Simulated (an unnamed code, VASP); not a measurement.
# CO: VASP beside the unnamed code

File INCAR:

```
PREC     = Accurate       # precision mode
ENCUT    = 600            # plane-wave cutoff, eV
EDIFF    = 1E-7           # SCF threshold, eV
ISMEAR   = 0              # smearing method
SIGMA    = 0.1            # smearing width, eV
LREAL    = False          # projectors in reciprocal space
LASPH    = True           # aspherical terms in the spheres
NELM     = 200            # most SCF steps
ALGO     = Normal         # electronic algorithm
ISIF     = 3              # what is computed and relaxed
LWAVE    = False          # write WAVECAR
LCHARG   = False          # write CHGCAR
ISPIN    = 2              # spin polarisation
MAGMOM   = -0.35 0.48     # initial moments
LORBIT   = 11             # projections on sites
GGA      = PE             # functional
IBRION   = 2              # ionic algorithm
NSW      = 90             # ionic steps
EDIFFG   = -0.04          # ionic threshold
GGA_COMPAT= False        
NELMIN   = 4
```

KPOINTS

```
regular mesh
0
Gamma
  6 6 6
```

POSCAR

```
CO
1.0
    2.9037463942      0.0000000000      0.0000000000
    0.0000000000      2.9037463942      0.0000000000
    0.0000000000      0.0000000000      2.9037463942
C O
1 1
Direct
    0.0000000000      0.0000000000      0.0000000000
    0.5000000000      0.5000000000      0.5000000000
```

Input for the unnamed code:

```yaml
crystal:
  lattice:
    - [2.9037463942, 0.0, 0.0]
    - [0.0, 2.9037463942, 0.0]
    - [0.0, 0.0, 2.9037463942]
  atoms:
    - { symbol: C, position: [0.0, 0.0, 0.0], spin: -0.35 }
    - { symbol: O, position: [0.5, 0.5, 0.5], spin: 0.48 }
basis:
  ecutwfc: 420
kpoints:
  mp_grid: { grid: [6, 6, 6] }
hamiltonian:
  xc: pbe
scf:
  occupations: { method: gaussian, width: 0.1 }
  lower_state_search: "off"
output:
  forces: true
  stress: true
  eigenvalues: true
  populations: true
magnetization:
  spin_polarized: true
relax:
  adjacent_minimum: "off"
  f_tol: 0.04
  max_steps: 70
  cell: { stress_tol: 0.4 }
```

Alike in both runs: task relaxation of cell and atoms; functional PBE; k mesh 6 × 6 × 6; occupations gaussian, width 0.1 eV; collinear spin.

|  | VASP | unnamed code |
| --- | --- | --- |
| version | VASP 6.6.1 | unnamed code |
| potentials or method | VASP PAW PBE potentials, release 64 (C, O), cutoff 600 eV | scalar-relativistic, plane waves, PAW |
| valence electrons in the cell | 10 | 10 |

|  | VASP | unnamed code | unnamed code less VASP |
| --- | --- | --- | --- |
| gap on the k mesh at the Fermi level, each at its own relaxed structure (eV) | none | none | - |
| net moment per atom (μB) | 0.00 | 0.00 | 0.000 |
| relaxed volume (Å³/atom) | 7.78 | 7.79 | +0.016 |
| relaxed cell length with the largest relative difference (Å) | 2.496 | 2.498 | +0.0017 |

A gap of «none» marks a metal or a gap that the smearing closes. The unnamed code's warnings: seeded moment not kept.

The k mesh is coarse, so the values compare programs but aren't converged. Noted on VASP's run: the volume moved by over 15 %.

Time and hardware:

|  | VASP | unnamed code |
| --- | --- | --- |
| wall time | not given | 8.9 s |
| run on | 1 core | 1 thread |
| processor | Intel Xeon 6975P-C (Granite Rapids) | Arm Neoverse V1 |
| launch command | `mpirun -np 1 vasp_std > vasp.out` | `dft run input.yaml --threads 1 --pin off --max-ram 2560MiB --backend cpu --events-out ev --progress --plain --runs-dir out` |

Each time is that of a single run on a shared host, so it is rough. The unnamed code's time covers its whole relaxation, of 8 steps. The unnamed code was a development build. These times show the scale of the cost.
